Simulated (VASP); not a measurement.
# Sr2CuSO2 (P4/mmm) in VASP: single point with PBE

Aim: the single point of Sr2CuSO2 with PBE.

Everything below comes from runs of VASP 6.6.1. Logs are shortened: lines on timing, memory, paths and dates and some standing lists are left out, and cuts for length are marked.

**1. The cell of the first run**

It takes space group P4/mmm (No. 123, tetragonal). The conventional cell has a = 3.823 Å, b = 3.823 Å, c = 6.741 Å, α = 90.00°, β = 90.00°, γ = 90.00°. Within 3.4 Å of Sr (site symmetry 4mm) lie 4 O at 2.54 Å and 4 Cu at 3.18 Å and 4 S at 3.19 Å and 2 Sr at 3.36 to 3.38 Å. Cu (site symmetry 4/mmm) has 4 O at 1.91 Å within 2.5 Å. Within 4.2 Å of S (site symmetry 4/mmm) lie 8 Sr at 3.19 Å and 2 Cu at 3.37 Å and 4 S at 3.82 Å and 8 O at 3.87 Å. Within 2.8 Å of O (site symmetry mmm) lie 2 Cu at 1.91 Å and 4 Sr at 2.54 Å and 4 O at 2.70 Å.

**2. Single point, PBE**

Input file INCAR:

```
PREC = Accurate ; ENCUT = 820
EDIFF = 1E-6 ; ISMEAR = -1
SIGMA = 0.05 ; LREAL = F
LASPH = T ; NELM = 120
ALGO = Normal ; ISIF = 2
LWAVE = F ; LCHARG = F
GGA = PE ; NBANDS = 38
GGA_COMPAT = F
```

Input file KPOINTS:

```
regular mesh
0
Gamma
  7 7 4
```

Input file POSCAR:

```
Sr2CuSO2
1.0
    3.8226809942      0.0000000000      0.0000000000
    0.0000000000      3.8226809942      0.0000000000
    0.0000000000      0.0000000000      6.7408062982
Sr Cu S O
2 1 1 2
Direct
    0.0000000000      0.0000000000      0.7508430000
    0.0000000000      0.0000000000      0.2491570000
    0.5000000000      0.5000000000      0.0000000000
    0.5000000000      0.5000000000      0.5000000000
    0.5000000000      0.0000000000      0.0000000000
    0.0000000000      0.5000000000      0.0000000000
```

Potentials or basis: VASP PAW PBE potentials, release 64 (Sr_sv, Cu_sv_GW, S, O).

Command:

```console
$ cat potpaw_PBE.64/Sr_sv/POTCAR potpaw_PBE.64/Cu_sv_GW/POTCAR potpaw_PBE.64/S/POTCAR potpaw_PBE.64/O/POTCAR > POTCAR
$ mpirun -np 1 vasp_std > vasp.out
```

OUTCAR:

```text
PREC = Accurate
   ENCUT = 820
   EDIFF = 1E-6
   ISMEAR = -1
   LREAL = F
   LASPH = T
   NELM = 120
   ISIF = 2
   GGA = PE

 ion  position               nearest neighbor table
   1  0.000  0.000  0.751-   5 2.54   6 2.54   6 2.54   5 2.54   3 3.18   3 3.18   3 3.18   3 3.18
                             4 3.19   4 3.19   4 3.19   4 3.19   2 3.36   2 3.38   2 5.09   2 5.09
   2  0.000  0.000  0.249-   5 2.54   6 2.54   6 2.54   5 2.54   3 3.18   3 3.18   3 3.18   3 3.18
                             4 3.19   4 3.19   4 3.19   4 3.19   1 3.36   1 3.38   1 5.09   1 5.09
   3  0.500  0.500  0.000-   5 1.91   6 1.91   5 1.91   6 1.91   1 3.18   2 3.18   1 3.18   1 3.18
                             2 3.18   2 3.18   1 3.18   2 3.18
   4  0.500  0.500  0.500-   1 3.19   2 3.19   1 3.19   2 3.19   1 3.19   2 3.19   1 3.19   2 3.19

   5  0.500  0.000  0.000-   3 1.91   3 1.91   1 2.54   2 2.54   1 2.54   2 2.54
   6  0.000  0.500  0.000-   3 1.91   3 1.91   1 2.54   1 2.54   2 2.54   2 2.54

  LATTYP: Found a simple tetragonal cell.
 ALAT       =     3.8226809942
 C/A-ratio  =     1.7633713900

  Lattice vectors:

 A1 = (   3.8226809942,   0.0000000000,   0.0000000000)
 A2 = (   0.0000000000,   3.8226809942,   0.0000000000)
 A3 = (   0.0000000000,   0.0000000000,   6.7408062982)

Analysis of symmetry for initial positions (statically):
=====================================================================
 Subroutine PRICEL returns:
 Original cell was already a primitive cell.

 Routine SETGRP: Setting up the symmetry group for a
 simple tetragonal supercell.

 Subroutine GETGRP returns: Found 16 space group operations
 (whereof 16 operations were pure point group operations)
 out of a pool of 16 trial point group operations.

The static configuration has the point symmetry D_4h.

Analysis of symmetry for dynamics (positions and initial velocities):
=====================================================================
 Subroutine PRICEL returns:
 Original cell was already a primitive cell.

 Routine SETGRP: Setting up the symmetry group for a
 simple tetragonal supercell.

 Subroutine GETGRP returns: Found 16 space group operations
 (whereof 16 operations were pure point group operations)
 out of a pool of 16 trial point group operations.

The dynamic configuration has the point symmetry D_4h.

 Subroutine INISYM returns: Found 16 space group operations
 (whereof 16 operations are pure point group operations),
 and found     1 'primitive' translations

----------------------------------------------------------------------------------------

                                     Primitive cell

  volume of cell :      98.5027

  direct lattice vectors                    reciprocal lattice vectors
     3.822680994  0.000000000  0.000000000     0.261596508  0.000000000  0.000000000
     0.000000000  3.822680994  0.000000000     0.000000000  0.261596508  0.000000000
     0.000000000  0.000000000  6.740806298     0.000000000  0.000000000  0.148350206

  length of vectors
     3.822680994  3.822680994  6.740806298     0.261596508  0.261596508  0.148350206

  position of ions in fractional coordinates (direct lattice)
     0.000000000  0.000000000  0.750843000
     0.000000000  0.000000000  0.249157000
     0.500000000  0.500000000  0.000000000
     0.500000000  0.500000000  0.500000000
     0.500000000  0.000000000  0.000000000
     0.000000000  0.500000000  0.000000000

  ion indices of the primitive-cell ions
   primitive index   ion index
                 1           1
                 2           2
                 3           3
                 4           4
                 5           5
                 6           6

----------------------------------------------------------------------------------------

 KPOINTS: regular mesh

Automatic generation of k-mesh.
 Grid dimensions read from file:
 generate k-points for:    7    7    4

 Generating k-lattice:

  Cartesian coordinates                     Fractional coordinates (reciprocal lattice)
     0.037370930  0.000000000  0.000000000     0.142857143  0.000000000  0.000000000
     0.000000000  0.037370930  0.000000000     0.000000000  0.142857143  0.000000000
     0.000000000  0.000000000  0.037087551     0.000000000  0.000000000  0.250000000

  Length of vectors
     0.037370930  0.037370930  0.037087551

  Shift w.r.t. Gamma in fractional coordinates (k-lattice)
     0.000000000  0.000000000  0.000000000

 Subroutine IBZKPT returns following result:
 ===========================================

 Found     30 irreducible k-points:

 Following reciprocal coordinates:
            Coordinates               Weight
  0.000000  0.000000  0.000000      1.000000
  0.142857  0.000000  0.000000      4.000000
  0.285714  0.000000  0.000000      4.000000
  0.428571  0.000000  0.000000      4.000000
  0.142857  0.142857  0.000000      4.000000
  0.285714  0.142857  0.000000      8.000000
[... 16 lines left out ...]
  0.285714  0.000000  0.500000      4.000000
  0.428571  0.000000  0.500000      4.000000
 [... further k-points ...]
   k-points           NKPTS =     30   k-points in BZ     NKDIM =     30   number of bands    NBANDS=     38
   number of dos      NEDOS =    301   number of ions     NIONS =      6
   total plane-waves  NPLWV =  82944
   dimension x,y,z NGX =    36 NGY =   36 NGZ =   64
   dimension x,y,z NGXF=    72 NGYF=   72 NGZF=  128
   ions per type =               2   1   1   2
   NGX,Y,Z   is equivalent  to a cutoff of  15.66, 15.66, 15.78 a.u.
   NGXF,Y,Z  is equivalent  to a cutoff of  31.31, 31.31, 31.57 a.u.
 SYSTEM =  unknown system
   PREC   = accura    normal or accurate (medium, high low for compatibility)
   ISTART =      0    job   : 0-new  1-cont  2-samecut
   ICHARG =      2    charge: 1-file 2-atom 10-const
   ISPIN  =      1    spin polarized calculation?
   LNONCOLLINEAR =      F non collinear calculations
   LSORBIT =      F    spin-orbit coupling
   LASPH  =      T    aspherical Exc in radial PAW
   ENCUT  =  820.0 eV  60.27 Ry    7.76 a.u.   8.93  8.93 15.74*2*pi/ulx,y,z
   NELM   =    120;   NELMIN=  2; NELMDL= -5     # of ELM steps
   EDIFF  = 0.1E-05   stopping-criterion for ELM
   LREAL  =      F    real-space projection
   EDIFFG = 0.1E-04   stopping-criterion for IOM
   NSW    =      0    number of steps for IOM
   IBRION =     -1    ionic relax: 0-MD 1-quasi-New 2-CG
   NFREE  =      0    steps in history (QN), initial steepest desc. (CG)
   ISIF   =      2    stress and relaxation
   ISYM   =      2    0-nonsym 1-usesym 2-fastsym
   POTIM  = 0.5000    time-step for ionic-motion
   TEBEG  =    0.0;   TEEND  =   0.0 temperature during run
   PSTRESS=    0.0 pullay stress
   NELECT =      57.0000    total number of electrons
   NUPDOWN=      -1.0000    fix difference up-down
   EMIN   =  10.00;   EMAX   =-10.00  energy-range for DOS
   EFERMI =   0.00;   METHOD = LEGACY
   ISMEAR =    -1;   SIGMA  =   0.05  broadening in eV -4-tet -1-fermi 0-gaus
   EFERMI_NEDOS =   21; number of points for ismear=-14 and -15
   IALGO  =     38    algorithm
   IMIX   =      4    mixing-type and parameters
     AMIX     =   0.40;   BMIX     =  1.00
     AMIX_MAG =   1.60;   BMIX_MAG =  1.00
  volume/ion in A,a.u.               =      16.42       110.79
  Fermi-wavevector in a.u.,A,eV,Ry     =   1.364218  2.577998 25.321679  1.861091
  Thomas-Fermi vector in A             =   2.490553
   LORBIT       =      0    0 simple, 1 ext, 2 COOP (PROOUT), +10 PAW based schemes
   GGA     = PE    functional components
   LHFCALC =     F    Hartree Fock is set to
   AEXX    =    0.0000 exact exchange contribution
   IVDW    =     0    specifies the selected vdW correction
   LEPSILON=     F    determine dielectric tensor
   LRPA    =     F    only Hartree local field effects (RPA)
 non-spin polarized calculation
  energy-cutoff  :      820.00
  volume of cell :       98.50
 maximum number of plane-waves:      5287
 NGX is ok and might be reduce to    36

 number of electron      56.9999980 magnetization

 Free energy of the ion-electron system (eV)
  ---------------------------------------------------
  ext. energy  EPLUGINS =         0.00000000
  ---------------------------------------------------
  free energy    TOTEN  =       -31.94863370 eV

  energy without entropy =      -31.93769118  energy(sigma->0) =      -31.94316244

 E-fermi :   3.9810     XC(G=0): -10.4697

 val. band max:        3.9198687964   @ k =   0.2857   0.1429   0.5000
 cond. band min:       4.0600836012   @ k =   0.4286   0.1429   0.0000
 fundamental gap:      0.1402148048
 Fermi energy:         3.9810089558

 k-point     1 :       0.0000    0.0000    0.0000
  band No.  band energies     occupation
      1    -108.6424      2.00000
      2     -66.1565      2.00000
      3     -66.1565      2.00000
      4     -65.7470      2.00000
      5     -29.9989      2.00000
      6     -29.8953      2.00000
[... 30 lines left out ...]
     37      11.6060      0.00000
     38      11.6841      0.00000

 k-point     2 :       0.1429    0.0000    0.0000
  band No.  band energies     occupation
      1    -108.6425      2.00000
      2     -66.1567      2.00000
      3     -66.1566      2.00000
      4     -65.7471      2.00000
      5     -29.9934      2.00000
      6     -29.8911      2.00000
[... 30 lines left out ...]
     37      10.8167      0.00000
     38      11.8194      0.00000

 k-point     3 :       0.2857    0.0000    0.0000
  band No.  band energies     occupation
      1    -108.6424      2.00000
      2     -66.1568      2.00000
      3     -66.1565      2.00000
      4     -65.7471      2.00000
      5     -29.9811      2.00000
      6     -29.8814      2.00000
[... 30 lines left out ...]
     37      11.1323      0.00000
     38      11.5104      0.00000

 k-point     4 :       0.4286    0.0000    0.0000
  band No.  band energies     occupation
      1    -108.6424      2.00000
      2     -66.1569      2.00000
      3     -66.1565      2.00000
      4     -65.7471      2.00000
      5     -29.9713      2.00000
      6     -29.8737      2.00000
[... 30 lines left out ...]
     37      10.9116      0.00000
     38      11.1762      0.00000
[... 703 lines left out ...]
      4     -65.7471      2.00000
      5     -29.9488      2.00000
      6     -29.9366      2.00000
[... 30 lines left out ...]
     37      10.7025      0.00000
     38      11.0731      0.00000

 k-point    23 :       0.2857    0.0000    0.5000
  band No.  band energies     occupation
      1    -108.6425      2.00000
      2     -66.1569      2.00000
      3     -66.1566      2.00000
      4     -65.7472      2.00000
      5     -29.9370      2.00000
      6     -29.9264      2.00000
[... 30 lines left out ...]
     37      10.4312      0.00000
     38      10.6936      0.00000

 k-point    24 :       0.4286    0.0000    0.5000
  band No.  band energies     occupation
      1    -108.6425      2.00000
      2     -66.1569      2.00000
      3     -66.1565      2.00000
      4     -65.7471      2.00000
      5     -29.9275      2.00000
      6     -29.9182      2.00000
[... 30 lines left out ...]
     37      11.1060      0.00000
     38      11.1651      0.00000

 [... further k-points ...]
[... 5 lines left out ...]
  --------------------------------------------------------------------------------------
  -------------------------------------------------------------------------------------
  Total        4.1928270      4.1928270      2.8071347      0.0000000      0.0000000      0.0000000
  in kB       68.1976734     68.1976734     45.6589457      0.0000000      0.0000000      0.0000000
  external PRESSURE =      60.6847642 kB  Pullay stress =       0.0000000 kB

 VOLUME and BASIS-vectors are now :
 -----------------------------------------------------------------------------
  energy-cutoff  :      820.00
  volume of cell :       98.50
      direct lattice vectors                 reciprocal lattice vectors
     3.822680994  0.000000000  0.000000000     0.261596508  0.000000000  0.000000000
     0.000000000  3.822680994  0.000000000     0.000000000  0.261596508  0.000000000
     0.000000000  0.000000000  6.740806298     0.000000000  0.000000000  0.148350206

 POSITION                                       TOTAL-FORCE (eV/Angst)
 -----------------------------------------------------------------------------------
      0.00000      0.00000      5.06129        -0.000000     -0.000000     -0.322403
      0.00000      0.00000      1.67952         0.000000      0.000000      0.322403
      1.91134      1.91134      0.00000         0.000000      0.000000      0.000000
      1.91134      1.91134      3.37040         0.000000      0.000000      0.000000
      1.91134      0.00000      0.00000         0.000000      0.000000      0.000000
      0.00000      1.91134      0.00000         0.000000      0.000000      0.000000
 -----------------------------------------------------------------------------------
    total drift:                                0.000000      0.000000     -0.000000

  FREE ENERGIE OF THE ION-ELECTRON SYSTEM (eV)
  ---------------------------------------------------
  free  energy   TOTEN  =       -31.9486337004 eV

  energy  without entropy=      -31.9376911784  energy(sigma->0) =      -31.94316244
```

Run time: 5.3 min. Hardware: 1 thread of Intel Xeon Platinum 8259CL at 2.50GHz (Skylake/Cascade Lake), shared host; peak memory 0.44 GiB.

Results:

```yaml
Free_energy: -31.9486 eV
Pressure: 6.1 GPa
Largest_force: 0.322 eV/Å
Band_gap_on_the_k_mesh: zero (an odd number of electrons rules out a gap without spin polarisation)
```

Forces in eV/Å, atoms in the order of the input:
```
Sr   0.000  0.000 -0.322
Sr   0.000  0.000  0.322
Cu   0.000  0.000  0.000
S    0.000  0.000  0.000
O    0.000  0.000  0.000
O    0.000  0.000  0.000
```

Stress tensor (GPa, compression positive):
```
6.82 0.00 0.00
0.00 6.82 0.00
0.00 0.00 4.57
```

Caveat: the cell stands under pressure; an odd number of electrons without spin polarisation forces a metal; a magnetic or distorted state may lie lower; semilocal functionals often make such compounds metallic where correlation or magnetic order opens a gap, which also shifts bond lengths. With open d or f shells a metallic result of PBE can be an artefact of self-interaction; +U or a hybrid may open a gap.

The gap in the log of VASP goes by the Fermi energy; the results here count the filled bands.